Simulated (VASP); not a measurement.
Set up this calculation in VASP 6.6.1, as the native input.

```
Task                   : single point
Functional             : PBEsol
Potentials or basis    : VASP PAW PBE potentials, release 64 (Ba_sv, O_h)
Cutoff                 : 1340 eV
k mesh                 : 6 × 6 × 6
Occupations            : gaussian, width 0.1 eV
Spin                   : no spin polarisation
Dipole correction      : no
Further INCAR settings : ALGO = Normal; EDIFF = 1e-06; NBANDS = 15
```

The structure of BaO lies in POSCAR:

```
BaO
1.0
    0.0000000000      2.7600000000      2.7600000000
    2.7600000000      0.0000000000      2.7600000000
    2.7600000000      2.7600000000      0.0000000000
Ba O
1 1
Direct
    0.0000000000      0.0000000000      0.0000000000
    0.5000000000      0.5000000000      0.5000000000
```

The input as run:

INCAR

```
SYSTEM = BaO
PREC = Accurate
ENCUT = 1340
EDIFF = 1E-6
ISMEAR = 0
SIGMA = 0.1
LREAL = .False.
LASPH = .True.
NELM = 120
ALGO = Normal
ISIF = 2
LWAVE = .False.
LCHARG = .True.
GGA = PS
LELF = .True.
LVHAR = .True.
NBANDS = 15
GGA_COMPAT = .False.
```

KPOINTS

```
regular mesh
0
Gamma
  6 6 6
  0 0 0
```

Potentials or basis: VASP PAW PBE potentials, release 64 (Ba_sv, O_h).

The run is started by

```bash
$ cat potpaw_PBE.64/Ba_sv/POTCAR potpaw_PBE.64/O_h/POTCAR > POTCAR
$ mpirun -np 1 vasp_std > vasp.out
```

Results of the run:

```
Pressure               : 0.5 GPa
Band gap on the k mesh : 1.83 eV
```

Caveat: the PAW data sets were made with another functional, which shifts forces and pressure a little; spin-orbit coupling is left out, which moves the levels of the heavy elements.

It took 35 s on 1 thread of Intel(R) Xeon(R) Platinum 8488C (Sapphire Rapids), with other jobs on the host, peak memory 0.33 GiB.
